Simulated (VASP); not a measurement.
# CaBe2 (I4/mmm) in VASP: single point with PBE

Aim: the single point of CaBe2 with PBE.

Program: VASP 6.6.1. These are calculated values, not measurements. Logs are shortened: lines on timing, memory, paths and dates and some standing lists are left out, and cuts for length are marked.

## 1. The cell of the first run

It takes space group I4/mmm (No. 139, tetragonal). The conventional cell has a = 3.079 Å, b = 3.079 Å, c = 10.019 Å, α = 90.00°, β = 90.00°, γ = 90.00°. Ca (site symmetry 4/mmm) has 10 Be at 2.70 to 3.41 Å and 4 Ca at 3.08 Å within 3.6 Å. Be (site symmetry 4mm) has 5 Ca at 2.70 to 3.41 Å and 9 Be at 2.83 to 3.21 Å within 3.6 Å.

## 2. Single point, PBE

File INCAR:

```
SYSTEM = CaBe2
PREC     = Accurate       ! precision mode
ENCUT    = 600            ! plane-wave cutoff, eV
EDIFF    = 1E-6           ! SCF threshold, eV
ISMEAR   = 0              ! smearing method
SIGMA    = 0.1            ! smearing width, eV
LREAL    = .False.        ! projectors in reciprocal space
LASPH    = .True.         ! aspherical terms in the spheres
NELM     = 120            ! most SCF steps
ALGO     = Normal         ! electronic algorithm
ISIF     = 2              ! what is computed and relaxed
LWAVE    = .False.        ! write WAVECAR
LCHARG   = .False.        ! write CHGCAR
GGA      = PE             ! functional
NBANDS   = 14             ! bands
GGA_COMPAT= .False.
```

File KPOINTS:

```
regular mesh
0
Gamma
  8 8 8
  0 0 0
```

File POSCAR:

```
CaBe2
1.0
   -1.5396866528      1.5396866528      5.0097118471
    1.5396866528     -1.5396866528      5.0097118471
    1.5396866528      1.5396866528     -5.0097118471
Ca Be
1 2
Direct
    0.0000000000      0.0000000000      0.0000000000
    0.3400000000      0.3400000000      0.0000000000
    0.6600000000      0.6600000000      0.0000000000
```

Potentials or basis: VASP PAW PBE potentials, release 64 (Ca_sv, Be).

On the command line:

```sh
cat potpaw_PBE.64/Ca_sv/POTCAR potpaw_PBE.64/Be/POTCAR > POTCAR
mpirun -np 1 vasp_std > vasp.out
```

OUTCAR:

```text
SYSTEM = CaBe2
   PREC = Accurate
   ENCUT = 600
   EDIFF = 1E-6
   ISMEAR = 0
   LREAL = .False.
   LASPH = .True.
   NELM = 120
   ISIF = 2
   GGA = PE

 ion  position               nearest neighbor table
   1  0.000  0.000  0.000-   3 2.70   3 2.70   3 2.70   2 2.70   3 2.70   2 2.70   2 2.70   2 2.70

   2  0.340  0.340  0.000-   1 2.70   1 2.70   1 2.70   1 2.70
   3  0.660  0.660  0.000-   1 2.70   1 2.70   1 2.70   1 2.70

  LATTYP: Found a body centered tetragonal cell.
 ALAT       =     3.0793733056
 C/A-ratio  =     3.2537216829

  Lattice vectors:

 A1 = (  -1.5396866528,   1.5396866528,   5.0097118471)
 A2 = (   1.5396866528,  -1.5396866528,   5.0097118471)
 A3 = (   1.5396866528,   1.5396866528,  -5.0097118471)

Analysis of symmetry for initial positions (statically):
=====================================================================
 Subroutine PRICEL returns:
 Original cell was already a primitive cell.

 Routine SETGRP: Setting up the symmetry group for a
 body centered tetragonal supercell.

 Subroutine GETGRP returns: Found 16 space group operations
 (whereof 16 operations were pure point group operations)
 out of a pool of 16 trial point group operations.

The static configuration has the point symmetry D_4h.

Analysis of symmetry for dynamics (positions and initial velocities):
=====================================================================
 Subroutine PRICEL returns:
 Original cell was already a primitive cell.

 Routine SETGRP: Setting up the symmetry group for a
 body centered tetragonal supercell.

 Subroutine GETGRP returns: Found 16 space group operations
 (whereof 16 operations were pure point group operations)
 out of a pool of 16 trial point group operations.

The dynamic configuration has the point symmetry D_4h.

 Subroutine INISYM returns: Found 16 space group operations
 (whereof 16 operations are pure point group operations),
 and found     1 'primitive' translations

----------------------------------------------------------------------------------------

                                     Primitive cell

  volume of cell :      47.5048

  direct lattice vectors                    reciprocal lattice vectors
    -1.539686653  1.539686653  5.009711847     0.000000000  0.324741401  0.099806140
     1.539686653 -1.539686653  5.009711847     0.324741401  0.000000000  0.099806140
     1.539686653  1.539686653 -5.009711847     0.324741401  0.324741401  0.000000000

  length of vectors
     5.462461237  5.462461237  5.462461237     0.339732605  0.339732605  0.459253693

  position of ions in fractional coordinates (direct lattice)
     0.000000000  0.000000000  0.000000000
     0.340000000  0.340000000  0.000000000
     0.660000000  0.660000000  0.000000000

  ion indices of the primitive-cell ions
   primitive index   ion index
                 1           1
                 2           2
                 3           3

----------------------------------------------------------------------------------------

 KPOINTS: regular mesh

Automatic generation of k-mesh.
 Grid dimensions read from file:
 generate k-points for:    8    8    8

 Generating k-lattice:

  Cartesian coordinates                     Fractional coordinates (reciprocal lattice)
     0.000000000  0.040592675  0.012475767     0.125000000  0.000000000  0.000000000
     0.040592675  0.000000000  0.012475767     0.000000000  0.125000000  0.000000000
     0.040592675  0.040592675  0.000000000     0.000000000  0.000000000  0.125000000

  Length of vectors
     0.042466576  0.042466576  0.057406712

  Shift w.r.t. Gamma in fractional coordinates (k-lattice)
     0.000000000  0.000000000  0.000000000

 Subroutine IBZKPT returns following result:
 ===========================================

 Found     59 irreducible k-points:

 Following reciprocal coordinates:
            Coordinates               Weight
  0.000000  0.000000  0.000000      1.000000
  0.125000  0.000000  0.000000      8.000000
  0.250000  0.000000  0.000000      8.000000
  0.375000 -0.000000  0.000000      8.000000
  0.500000  0.000000  0.000000      4.000000
  0.125000  0.125000  0.000000      8.000000
[... 16 lines left out ...]
  0.250000  0.125000  0.125000     16.000000
  0.375000  0.125000  0.125000      8.000000
 [... further k-points ...]
   k-points           NKPTS =     59   k-points in BZ     NKDIM =     59   number of bands    NBANDS=     14
   number of dos      NEDOS =    301   number of ions     NIONS =      3
   total plane-waves  NPLWV = 110592
   dimension x,y,z NGX =    48 NGY =   48 NGZ =   48
   dimension x,y,z NGXF=    96 NGYF=   96 NGZF=   96
   ions per type =               1   2
   NGX,Y,Z   is equivalent  to a cutoff of  14.61, 14.61, 14.61 a.u.
   NGXF,Y,Z  is equivalent  to a cutoff of  29.22, 29.22, 29.22 a.u.
 SYSTEM =  CaBe2
   PREC   = accura    normal or accurate (medium, high low for compatibility)
   ISTART =      0    job   : 0-new  1-cont  2-samecut
   ICHARG =      2    charge: 1-file 2-atom 10-const
   ISPIN  =      1    spin polarized calculation?
   LNONCOLLINEAR =      F non collinear calculations
   LSORBIT =      F    spin-orbit coupling
   LASPH  =      T    aspherical Exc in radial PAW
   ENCUT  =  600.0 eV  44.10 Ry    6.64 a.u.  10.91 10.91 10.91*2*pi/ulx,y,z
   NELM   =    120;   NELMIN=  2; NELMDL= -5     # of ELM steps
   EDIFF  = 0.1E-05   stopping-criterion for ELM
   LREAL  =      F    real-space projection
   EDIFFG = 0.1E-04   stopping-criterion for IOM
   NSW    =      0    number of steps for IOM
   IBRION =     -1    ionic relax: 0-MD 1-quasi-New 2-CG
   NFREE  =      0    steps in history (QN), initial steepest desc. (CG)
   ISIF   =      2    stress and relaxation
   ISYM   =      2    0-nonsym 1-usesym 2-fastsym
   POTIM  = 0.5000    time-step for ionic-motion
   TEBEG  =    0.0;   TEEND  =   0.0 temperature during run
   PSTRESS=    0.0 pullay stress
   NELECT =      14.0000    total number of electrons
   NUPDOWN=      -1.0000    fix difference up-down
   EMIN   =  10.00;   EMAX   =-10.00  energy-range for DOS
   EFERMI =   0.00;   METHOD = LEGACY
   ISMEAR =     0;   SIGMA  =   0.10  broadening in eV -4-tet -1-fermi 0-gaus
   EFERMI_NEDOS =   21; number of points for ismear=-14 and -15
   IALGO  =     38    algorithm
   IMIX   =      4    mixing-type and parameters
     AMIX     =   0.40;   BMIX     =  1.00
     AMIX_MAG =   1.60;   BMIX_MAG =  1.00
  volume/ion in A,a.u.               =      15.83       106.86
  Fermi-wavevector in a.u.,A,eV,Ry     =   1.089444  2.058751 16.148604  1.186889
  Thomas-Fermi vector in A             =   2.225648
   LORBIT       =      0    0 simple, 1 ext, 2 COOP (PROOUT), +10 PAW based schemes
   GGA     = PE    functional components
   LHFCALC =     F    Hartree Fock is set to
   AEXX    =    0.0000 exact exchange contribution
   IVDW    =     0    specifies the selected vdW correction
   LEPSILON=     F    determine dielectric tensor
   LRPA    =     F    only Hartree local field effects (RPA)
 non-spin polarized calculation
 Gauss-broadening in eV      SIGMA  =   0.10
  energy-cutoff  :      600.00
  volume of cell :       47.50
 maximum number of plane-waves:      1612
 NGX is ok and might be reduce to    48

 number of electron      14.0000001 magnetization

 Free energy of the ion-electron system (eV)
  ---------------------------------------------------
  ext. energy  EPLUGINS =         0.00000000
  ---------------------------------------------------
  free energy    TOTEN  =        -6.63987760 eV

  energy without entropy =       -6.63245631  energy(sigma->0) =       -6.63616696

 E-fermi :   3.8622     XC(G=0):  -9.5531

 val. band max:        3.8484078122   @ k =   0.2500   0.1250   0.1250
 cond. band min:       3.8807268891   @ k =   0.5000   0.2500   0.0000
 fundamental gap:      0.0323190769
 Fermi energy:         3.8622009368

 k-point     1 :       0.0000    0.0000    0.0000
  band No.  band energies     occupation
      1     -36.0675      2.00000
      2     -17.1971      2.00000
      3     -16.8426      2.00000
      4     -16.8426      2.00000
      5      -2.9963      2.00000
      6       1.5642      2.00000
      7       2.8148      2.00000
      8       5.6453      0.00000
      9       7.2015      0.00000
     10       7.2015      0.00000
     11       9.6393      0.00000
     12      10.6681      0.00000
     13      11.1714      0.00000
     14      11.1714      0.00000

 k-point     2 :       0.1250    0.0000    0.0000
  band No.  band energies     occupation
      1     -36.0538      2.00000
      2     -17.1806      2.00000
      3     -16.9651      2.00000
      4     -16.8314      2.00000
      5      -2.7306      2.00000
      6       1.6435      2.00000
      7       3.0209      2.00000
      8       5.6668      0.00000
      9       6.2994      0.00000
     10       7.4145      0.00000
     11       9.6004      0.00000
     12       9.6203      0.00000
     13      10.5821      0.00000
     14      11.6512      0.00000

 k-point     3 :       0.2500    0.0000    0.0000
  band No.  band energies     occupation
      1     -36.0205      2.00000
      2     -17.2506      2.00000
      3     -17.1405      2.00000
      4     -16.8042      2.00000
      5      -1.9768      2.00000
      6       1.8487      2.00000
      7       3.5016      2.00000
      8       4.4190      0.00000
      9       5.6552      0.00000
     10       7.9679      0.00000
     11       8.5746      0.00000
     12       9.4617      0.00000
     13       9.9932      0.00000
     14      11.2029      0.00000
[... 324 lines left out ...]
 k-point    23 :       0.2500    0.1250    0.1250
  band No.  band energies     occupation
      1     -35.9421      2.00000
      2     -17.4558      2.00000
      3     -17.1525      2.00000
      4     -17.0452      2.00000
      5      -0.0538      2.00000
      6       2.2331      2.00000
      7       3.0236      2.00000
      8       3.8484      1.15466
      9       5.9323      0.00000
     10       6.6328      0.00000
     11       7.1771      0.00000
     12       9.5941      0.00000
     13      10.0162      0.00000
     14      11.0222      0.00000

 k-point    24 :       0.3750    0.1250    0.1250
  band No.  band energies     occupation
      1     -35.9284      2.00000
      2     -17.5603      2.00000
      3     -17.1362      2.00000
      4     -17.0288      2.00000
      5       1.1791      2.00000
      6       1.2784      2.00000
      7       2.7348      2.00000
      8       3.7001      1.97811
      9       6.0641      0.00000
     10       6.8206      0.00000
     11       7.3470      0.00000
     12       8.7399      0.00000
     13       9.9572      0.00000
     14      11.4523      0.00000

 [... further k-points ...]

------------------------ aborting loop because EDIFF is reached ----------------------------------------

  FORCE on cell =-STRESS in cart. coord.  units (eV):
  Direction    XX          YY          ZZ          XY          YZ          ZX
  --------------------------------------------------------------------------------------
  -------------------------------------------------------------------------------------
  Total        2.6645471      2.6645471      2.0598130      0.0000000     -0.0000000      0.0000000
  in kB       89.8662371     89.8662371     69.4705837      0.0000000     -0.0000000      0.0000000
  external PRESSURE =      83.0676859 kB  Pullay stress =       0.0000000 kB

 VOLUME and BASIS-vectors are now :
 -----------------------------------------------------------------------------
  energy-cutoff  :      600.00
  volume of cell :       47.50
      direct lattice vectors                 reciprocal lattice vectors
    -1.539686653  1.539686653  5.009711847     0.000000000  0.324741401  0.099806140
     1.539686653 -1.539686653  5.009711847     0.324741401  0.000000000  0.099806140
     1.539686653  1.539686653 -5.009711847     0.324741401  0.324741401  0.000000000

 POSITION                                       TOTAL-FORCE (eV/Angst)
 -----------------------------------------------------------------------------------
      0.00000      0.00000      0.00000        -0.000000     -0.000000     -0.000000
      0.00000      0.00000      3.40660         0.000000      0.000000     -2.576822
      0.00000      0.00000      6.61282        -0.000000     -0.000000      2.576822
 -----------------------------------------------------------------------------------
    total drift:                               -0.000000      0.000000      0.000000

  FREE ENERGIE OF THE ION-ELECTRON SYSTEM (eV)
  ---------------------------------------------------
  free  energy   TOTEN  =        -6.6398775982 eV

  energy  without entropy=       -6.6324563121  energy(sigma->0) =       -6.63616696
```

Wall time 3.3 min (1 thread of Intel Xeon 8481C, shared host); peak memory 0.33 GiB.

Results:

```
Free energy            : -6.6399 eV
Pressure               : 8.3 GPa
Largest force          : 2.577 eV/Å
Band gap on the k mesh : zero (bands 7 and 8 overlap by 2.37 eV)
```

Forces in eV/Å, atoms in the order of the input:
```
Ca   0.000  0.000  0.000
Be   0.000  0.000 -2.577
Be   0.000  0.000  2.577
```

Stress tensor (GPa, compression positive):
```
8.99 0.00 0.00
0.00 8.99 0.00
0.00 0.00 6.95
```

Levels at points of the mesh, in eV from the Fermi level:
```
           k point  band 5  band 6  band 7  band 8  band 9  band 10
(0.00, 0.00, 0.00)   -6.86   -2.30   -1.05    1.78    3.34     3.34
(0.50, 0.00, 0.00)   -3.51   -2.92   -1.01   -0.67    1.98     3.59
(0.50, 0.50, 0.00)   -2.42   -1.62   -0.71    0.44    1.58     1.80
(0.50, 0.50, 0.50)   -5.74   -4.92    1.70    2.23    3.28     4.45
```

Caveat: the cell stands under pressure; forces of over 1 eV/Å act on the atoms, so gaps and moduli don't describe the material at rest.

The gap in the log of VASP goes by the Fermi energy; the results here count the filled bands.